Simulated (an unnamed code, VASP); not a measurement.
**Two plane-wave programs on SiO2**

Contents of INCAR:

```
SYSTEM = SiO2
PREC = Accurate
ENCUT = 520
EDIFF = 1E-6
ISMEAR = 0
SIGMA = 0.05
LREAL = .False.
LASPH = .True.
NELM = 100
ALGO = Normal
ISIF = 2
LWAVE = .False.
LCHARG = .True.
GGA = CA
LELF = .True.
LVHAR = .True.
NBANDS = 25
```

KPOINTS

```
regular mesh
0
Gamma
  6 6 10
  0 0 0
```

The input POSCAR:

```
SiO2
1.0
    3.9697486780      0.0000000000      0.0000000000
    0.0000000000      3.9697486780      0.0000000000
    0.0000000000      0.0000000000      2.5425625132
Si O
2 4
Direct
    0.5000000000      0.5000000000      0.5000000000
    0.0000000000      0.0000000000      0.0000000000
    0.6944252994      0.6944252994      0.0000000000
    0.1944252994      0.8055747006      0.5000000000
    0.3055747006      0.3055747006      0.0000000000
    0.8055747006      0.1944252994      0.5000000000
```

Input for the unnamed code:

```yaml
crystal:
  lattice:
    - [3.969748678, 0.0, 0.0]
    - [0.0, 3.969748678, 0.0]
    - [0.0, 0.0, 2.5425625132]
  atoms:
    - { symbol: Si, position: [0.5, 0.5, 0.5] }
    - { symbol: Si, position: [0.0, 0.0, 0.0] }
    - { symbol: O, position: [0.6944252994, 0.6944252994, 0.0] }
    - { symbol: O, position: [0.1944252994, 0.8055747006, 0.5] }
    - { symbol: O, position: [0.3055747006, 0.3055747006, 0.0] }
    - { symbol: O, position: [0.8055747006, 0.1944252994, 0.5] }
basis:
  ecutwfc: 520.0
kpoints:
  mp_grid: { grid: [6, 6, 10] }
hamiltonian:
  xc: lda
  pseudopotentials: { kind: paw, paw: { folder: soft_1 } }
scf:
  occupations: { method: gaussian, width: 0.05 }
output:
  forces: true
  stress: true
  eigenvalues: true
```

Alike in both runs: task single point; functional LDA; k mesh 6 × 6 × 10; occupations gaussian, width 0.05 eV; no spin polarisation.

```csv
,VASP,unnamed code
version,VASP 6.6.1,unnamed code
potentials or method,"VASP PAW LDA potentials, release 64 (Si, O), cutoff 520 eV","scalar-relativistic, plane waves, PAW"
valence electrons in the cell,32,32
```

|  | VASP | unnamed code | unnamed code less VASP |
| --- | --- | --- | --- |
| gap on the k mesh at the Fermi level (eV) | 6.85 | 6.90 | +0.055 |
| least direct gap on the mesh (eV) | 6.85 | 6.90 | +0.055 |
| rms of the force components (eV/Å) | 0.517 | 0.495 | -0.0216 |

LDA's correlation is that of Perdew and Zunger in VASP and of Perdew and Wang (1992) in the unnamed code. Atom by atom the forces differ by 0.022 eV/Å (rms over components).

Run times:

|  | unnamed code | VASP |
| --- | --- | --- |
| wall time | 4 s | not given |
| run on | 2 threads | 1 core |
| processor | Arm Neoverse N1 | Intel Xeon Platinum 8375C (Ice Lake) |
| launch command | `dft run input.yaml --threads 2 --pin off --max-ram 4096MiB --backend cpu --events-out ev --progress --plain --runs-dir out` | `mpirun -np 1 vasp_std > vasp.out` |

Each run was timed once on a shared host, so it is rough. A run may also have computed things that aren't shown. The unnamed code was a development build.
